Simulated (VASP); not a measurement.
# BN in VASP: a series of runs

Runs on BN. Level: PBE+D3(BJ). Tasks: single point.

Everything below comes from runs of VASP 6.6.1. Logs are shortened: lines on timing, memory, paths and dates and some standing lists are left out, and cuts for length are marked.

### Step 1. The cell of the first run

The cell holds a sheet with vacuum, 4 atoms: a = 2.508 Å, b = 2.508 Å, c = 31.395 Å, α = 90.00°, β = 90.00°, γ = 120.00°.

### Step 2. Single point, PBE+D3(BJ)

Input file INCAR:

```
SYSTEM = BN
ALGO = Normal
DIPOL = 0.5 0.5 0.287
EDIFF = 1E-6
ENCUT = 520
GGA = PE
IDIPOL = 3
ISIF = 2
ISMEAR = 0
IVDW = 12
LASPH = .True.
LCHARG = .False.
LDIPOL = .True.
LREAL = .False.
LWAVE = .False.
NBANDS = 16
NELM = 100
PREC = Accurate
SIGMA = 0.02
```

Input file KPOINTS:

```
k-points
0
Gamma
  12 12 1
  0 0 0
```

Input file POSCAR:

```
BN
1.0
    2.5077935612     -0.0000002400      0.0000000000
   -1.2538965727      2.1718130514      0.0000000000
    0.0000000000      0.0000000000     31.3945434400
B N
2 2
Direct
    0.0000000000      0.0000000000      0.2332495567
    0.6666666667      0.3333333333      0.3400984850
    0.6666666667      0.3333333333      0.2332005327
    0.0000000000      0.0000000000      0.3401475090
```

Potentials or basis: VASP PAW PBE potentials, release 64 (B, N).

The run is started by

```console
cat potpaw_PBE.64/B/POTCAR potpaw_PBE.64/N/POTCAR > POTCAR
mpirun -np 1 vasp_std > vasp.out
```

OUTCAR:

```text
SYSTEM = BN
   EDIFF = 1E-6
   ENCUT = 520
   GGA = PE
   ISIF = 2
   ISMEAR = 0
   IVDW = 12
   LASPH = .True.
   LREAL = .False.
   NELM = 100
   PREC = Accurate
 IVDW          = 12

 ion  position               nearest neighbor table
   1  0.000  0.000  0.233-   3 1.45   3 1.45   3 1.45
   2  0.667  0.333  0.340-   4 1.45   4 1.45   4 1.45
   3  0.667  0.333  0.233-   1 1.45   1 1.45   1 1.45
   4  0.000  0.000  0.340-   2 1.45   2 1.45   2 1.45

  LATTYP: Found a hexagonal cell.
 ALAT       =     2.5077935612
 C/A-ratio  =    12.5187909905

  Lattice vectors:

 A1 = (   2.5077935612,  -0.0000002400,   0.0000000000)
 A2 = (  -1.2538965727,   2.1718130514,   0.0000000000)
 A3 = (   0.0000000000,   0.0000000000,  31.3945434400)

Analysis of symmetry for initial positions (statically):
=====================================================================
 Subroutine PRICEL returns:
 Original cell was already a primitive cell.

 Routine SETGRP: Setting up the symmetry group for a
 hexagonal supercell.

 Subroutine GETGRP returns: Found 12 space group operations
 (whereof  6 operations were pure point group operations)
 out of a pool of 24 trial point group operations.

The static configuration has the point symmetry C_3v.
 The point group associated with its full space group is D_3d.

Analysis of symmetry for dynamics (positions and initial velocities):
=====================================================================
 Subroutine PRICEL returns:
 Original cell was already a primitive cell.

 Routine SETGRP: Setting up the symmetry group for a
 hexagonal supercell.

 Subroutine GETGRP returns: Found 12 space group operations
 (whereof  6 operations were pure point group operations)
 out of a pool of 24 trial point group operations.

The dynamic configuration has the point symmetry C_3v.
 The point group associated with its full space group is D_3d.

 Subroutine INISYM returns: Found 12 space group operations
 (whereof  6 operations are pure point group operations),
 and found     1 'primitive' translations

----------------------------------------------------------------------------------------

                                     Primitive cell

  volume of cell :     170.9891

  direct lattice vectors                    reciprocal lattice vectors
     2.507793561 -0.000000240  0.000000000     0.398756927  0.230222369  0.000000000
    -1.253896573  2.171813051  0.000000000     0.000000044  0.460444813  0.000000000
     0.000000000  0.000000000 31.394543440     0.000000000  0.000000000  0.031852669

  length of vectors
     2.507793561  2.507793561 31.394543440     0.460444813  0.460444813  0.031852669

  position of ions in fractional coordinates (direct lattice)
     0.000000000  0.000000000  0.233249557
     0.666666667  0.333333333  0.340098485
     0.666666667  0.333333333  0.233200533
     0.000000000  0.000000000  0.340147509

  ion indices of the primitive-cell ions
   primitive index   ion index
                 1           1
                 2           2
                 3           3
                 4           4

----------------------------------------------------------------------------------------

 KPOINTS: k-points

Automatic generation of k-mesh.
 Grid dimensions read from file:
 generate k-points for:   12   12    1

 Generating k-lattice:

  Cartesian coordinates                     Fractional coordinates (reciprocal lattice)
     0.033229744  0.019185197  0.000000000     0.083333333  0.000000000  0.000000000
     0.000000004  0.038370401  0.000000000     0.000000000  0.083333333  0.000000000
     0.000000000  0.000000000  0.031852669     0.000000000  0.000000000  1.000000000

  Length of vectors
     0.038370401  0.038370401  0.031852669

  Shift w.r.t. Gamma in fractional coordinates (k-lattice)
     0.000000000  0.000000000  0.000000000

 Subroutine IBZKPT returns following result:
 ===========================================

 Found     19 irreducible k-points:

 Following reciprocal coordinates:
            Coordinates               Weight
  0.000000  0.000000  0.000000      1.000000
  0.083333  0.000000  0.000000      6.000000
  0.166667  0.000000  0.000000      6.000000
  0.250000 -0.000000  0.000000      6.000000
  0.333333  0.000000  0.000000      6.000000
  0.416667  0.000000  0.000000      6.000000
[... 11 lines left out ...]
  0.333333  0.250000  0.000000     12.000000
  0.333333  0.333333  0.000000      2.000000
   k-points           NKPTS =     19   k-points in BZ     NKDIM =     19   number of bands    NBANDS=     16
   number of dos      NEDOS =    301   number of ions     NIONS =      4
   total plane-waves  NPLWV =  96000
   dimension x,y,z NGX =    20 NGY =   20 NGZ =  240
   dimension x,y,z NGXF=    40 NGYF=   40 NGZF=  480
   ions per type =               2   2
   NGX,Y,Z   is equivalent  to a cutoff of  13.26, 13.26, 12.71 a.u.
   NGXF,Y,Z  is equivalent  to a cutoff of  26.52, 26.52, 25.42 a.u.
 SYSTEM =  BN
   PREC   = accura    normal or accurate (medium, high low for compatibility)
   ISTART =      0    job   : 0-new  1-cont  2-samecut
   ICHARG =      2    charge: 1-file 2-atom 10-const
   ISPIN  =      1    spin polarized calculation?
   LNONCOLLINEAR =      F non collinear calculations
   LSORBIT =      F    spin-orbit coupling
   LASPH  =      T    aspherical Exc in radial PAW
   ENCUT  =  520.0 eV  38.22 Ry    6.18 a.u.   4.66  4.66 58.37*2*pi/ulx,y,z
   NELM   =    100;   NELMIN=  2; NELMDL= -5     # of ELM steps
   EDIFF  = 0.1E-05   stopping-criterion for ELM
   LREAL  =      F    real-space projection
   EDIFFG = 0.1E-04   stopping-criterion for IOM
   NSW    =      0    number of steps for IOM
   IBRION =     -1    ionic relax: 0-MD 1-quasi-New 2-CG
   NFREE  =      0    steps in history (QN), initial steepest desc. (CG)
   ISIF   =      2    stress and relaxation
   ISYM   =      2    0-nonsym 1-usesym 2-fastsym
   POTIM  = 0.5000    time-step for ionic-motion
   TEBEG  =    0.0;   TEEND  =   0.0 temperature during run
   PSTRESS=    0.0 pullay stress
   NELECT =      16.0000    total number of electrons
   NUPDOWN=      -1.0000    fix difference up-down
   EMIN   =  10.00;   EMAX   =-10.00  energy-range for DOS
   EFERMI =   0.00;   METHOD = LEGACY
   ISMEAR =     0;   SIGMA  =   0.02  broadening in eV -4-tet -1-fermi 0-gaus
   EFERMI_NEDOS =   21; number of points for ismear=-14 and -15
   IALGO  =     38    algorithm
   IMIX   =      4    mixing-type and parameters
     AMIX     =   0.40;   BMIX     =  1.00
     AMIX_MAG =   1.60;   BMIX_MAG =  1.00
  volume/ion in A,a.u.               =      42.75       288.47
  Fermi-wavevector in a.u.,A,eV,Ry     =   0.743234  1.404508  7.515808  0.552396
  Thomas-Fermi vector in A             =   1.838301
   LORBIT       =      0    0 simple, 1 ext, 2 COOP (PROOUT), +10 PAW based schemes
   GGA     = PE    functional components
   LHFCALC =     F    Hartree Fock is set to
   AEXX    =    0.0000 exact exchange contribution
   IVDW    =    12    specifies the selected vdW correction
   LEPSILON=     F    determine dielectric tensor
   LRPA    =     F    only Hartree local field effects (RPA)
 non-spin polarized calculation
 Gauss-broadening in eV      SIGMA  =   0.02
  energy-cutoff  :      520.00
  volume of cell :      170.99
 maximum number of plane-waves:      4665
 NGX is ok and might be reduce to    20
   NGX =  9   NGY =  9   NGZ =117

 dipolmoment           0.000000      0.000000     -0.000007 electrons x Angstroem

 number of electron      15.9999999 magnetization

 dipolmoment           0.000000      0.000000      0.000004 electrons x Angstroem

 Free energy of the ion-electron system (eV)
  ---------------------------------------------------
  ext. energy  EPLUGINS =         0.00000000
  ---------------------------------------------------
  free energy    TOTEN  =       -35.18109808 eV

  energy without entropy =      -35.18109808  energy(sigma->0) =      -35.18109808

 E-fermi :  -3.9645     XC(G=0):  -2.4398

 val. band max:       -4.1470943762   @ k =   0.3333   0.3333   0.0000
 cond. band min:       0.3558419440   @ k =   0.5000  -0.0000   0.0000
 fundamental gap:      4.5029363202
 Fermi energy:        -3.9644981978

 k-point     1 :       0.0000    0.0000    0.0000
  band No.  band energies     occupation
      1     -21.8328      2.00000
      2     -21.6966      2.00000
      3      -9.8378      2.00000
      4      -8.8387      2.00000
      5      -5.4699      2.00000
      6      -5.4699      2.00000
[... 8 lines left out ...]
     15       3.0670      0.00000
     16       4.0762      0.00000

 k-point     2 :       0.0833    0.0000    0.0000
  band No.  band energies     occupation
      1     -21.6985      2.00000
      2     -21.5644      2.00000
      3      -9.6555      2.00000
      4      -8.6653      2.00000
      5      -6.0262      2.00000
      6      -6.0123      2.00000
[... 8 lines left out ...]
     15       3.2824      0.00000
     16       4.2652      0.00000

 k-point     3 :       0.1667    0.0000    0.0000
  band No.  band energies     occupation
      1     -21.3028      2.00000
      2     -21.1754      2.00000
      3      -9.1168      2.00000
      4      -8.1585      2.00000
      5      -7.4298      2.00000
      6      -7.4163      2.00000
[... 8 lines left out ...]
     15       3.8767      0.00000
     16       4.7463      0.00000
[... 267 lines left out ...]
 k-point    18 :       0.3333    0.2500    0.0000
  band No.  band energies     occupation
      1     -18.3198      2.00000
      2     -18.2894      2.00000
      3     -12.2439      2.00000
      4     -12.2008      2.00000
      5     -10.6103      2.00000
      6     -10.5828      2.00000
[... 8 lines left out ...]
     15       9.6126      0.00000
     16       9.9184      0.00000

 k-point    19 :       0.3333    0.3333    0.0000
  band No.  band energies     occupation
      1     -18.1117      2.00000
      2     -18.1117      2.00000
      3     -12.0425      2.00000
      4     -11.9682      2.00000
      5     -11.2806      2.00000
      6     -11.2806      2.00000
[... 8 lines left out ...]
     15      10.3144      0.00000
     16      11.4338      0.00000

------------------------ aborting loop because EDIFF is reached ----------------------------------------

 vacuum level on the upper side and lower side of the slab       (xc-potential included)        -0.009        -0.009

 Edisp (eV)   -0.42121

 E8    (eV) :    -0.1299

  FORCE on cell =-STRESS in cart. coord.  units (eV):
  Direction    XX          YY          ZZ          XY          YZ          ZX
  --------------------------------------------------------------------------------------
  -------------------------------------------------------------------------------------
  Total       0.03516     0.03516    -0.03591     0.00000    -0.00000     0.00000
  in kB       0.32948     0.32948    -0.33645     0.00000    -0.00000     0.00000
  external pressure =        0.11 kB  Pullay stress =        0.00 kB

 VOLUME and BASIS-vectors are now :
 -----------------------------------------------------------------------------
  energy-cutoff  :      520.00
  volume of cell :      170.99
      direct lattice vectors                 reciprocal lattice vectors
     2.507793561 -0.000000240  0.000000000     0.398756927  0.230222369  0.000000000
    -1.253896573  2.171813051  0.000000000     0.000000044  0.460444813  0.000000000
     0.000000000  0.000000000 31.394543440     0.000000000  0.000000000  0.031852669

 POSITION                                       TOTAL-FORCE (eV/Angst)
 -----------------------------------------------------------------------------------
      0.00000      0.00000      7.32276         0.000000     -0.000000     -0.000381
      1.25390      0.72394     10.67724        -0.000000      0.000000      0.000381
      1.25390      0.72394      7.32122         0.000000      0.000000     -0.000305
      0.00000      0.00000     10.67878         0.000000     -0.000000      0.000305
 -----------------------------------------------------------------------------------
    total drift:                               -0.000002      0.000001      0.000107

  FREE ENERGIE OF THE ION-ELECTRON SYSTEM (eV)
  ---------------------------------------------------
  free  energy   TOTEN  =       -35.6023081464 eV

  energy  without entropy=      -35.6023081464  energy(sigma->0) =      -35.60230815

 vacuum level on the upper side and lower side of the slab         1.707         1.707
```

Run time: 2.8 min. Hardware: 1 thread of Intel Xeon Platinum 8259CL at 2.50GHz (Skylake/Cascade Lake), shared host; peak memory 0.31 GiB.

What came out:

* Free energy: -35.6023 eV
* Band gap on the k mesh: 4.50 eV, indirect (least direct gap 4.72 eV)
* Dispersion energy per atom: -0.105 eV

Levels at points of the mesh, in eV from the valence-band top:
| k point | band 6 | band 7 | band 8 | band 9 | band 10 | band 11 |
| --- | --- | --- | --- | --- | --- | --- |
| (0.00, 0.00, 0.00) | -1.32 | -1.31 | -1.31 | 4.83 | 5.31 | 5.86 |
| (0.50, 0.00, 0.00) | -4.08 | -1.14 | -0.65 | 4.50 | 5.16 | 9.65 |

(Continued in part 2 of 2.)
